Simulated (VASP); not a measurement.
# BW5: single point with PBE

BW5:

```
B W
1.0
     0.00000    3.52906    3.52906
     3.52906    0.00000    3.52906
     3.52906    3.52906    0.00000
B W
1 5
Direct
  0.00000 0.00000 0.00000
  0.75000 0.75000 0.75000
  0.37500 0.37500 0.87500
  0.37500 0.87500 0.37500
  0.87500 0.37500 0.37500
  0.37500 0.37500 0.37500
```

The cell was generated, and may not be a known phase.

```json
{"Program": "VASP 6.6.1", "Task": "single point", "Functional": "PBE", "Potentials or basis": "VASP PAW PBE potentials, release 64 (B, W_sv)", "Cutoff": "500 eV", "k mesh": "4 × 4 × 4", "Occupations": "gaussian, width 0.1 eV", "Spin": "no spin polarisation", "Dipole correction": "no", "Further INCAR settings": "ALGO = Normal; EDIFF = 1e-06; NBANDS = 46"}
```

The pressure is 33.4 GPa and the band gap on the k mesh is zero (an odd number of electrons rules out a gap without spin polarisation).

Levels at points of the mesh, in eV from the Fermi level:
```csv
k point,band 32,band 33,band 34,band 35,band 36,band 37,band 38,band 39,band 40,band 41
"(0.00, 0.00, 0.00)",-1.12,-1.12,-1.09,-1.09,-1.09,1.98,1.98,1.98,2.81,2.81
"(0.50, 0.00, 0.00)",-2.25,-2.12,-1.26,-1.26,-1.26,0.01,1.24,1.24,1.86,1.86
"(0.50, 0.50, 0.00)",-2.01,-1.85,-1.63,-1.63,-0.76,-0.76,-0.41,0.54,1.09,1.98
```

Wall time 29 s on 1 thread of Intel Xeon 8481C, on a shared host, peak memory 0.21 GiB.

Caveat: the k points lie up to 0.39 Å⁻¹ apart, too coarse for converged energies and pressures of a metal; spin-orbit coupling is left out, which moves the levels of the heavy elements.
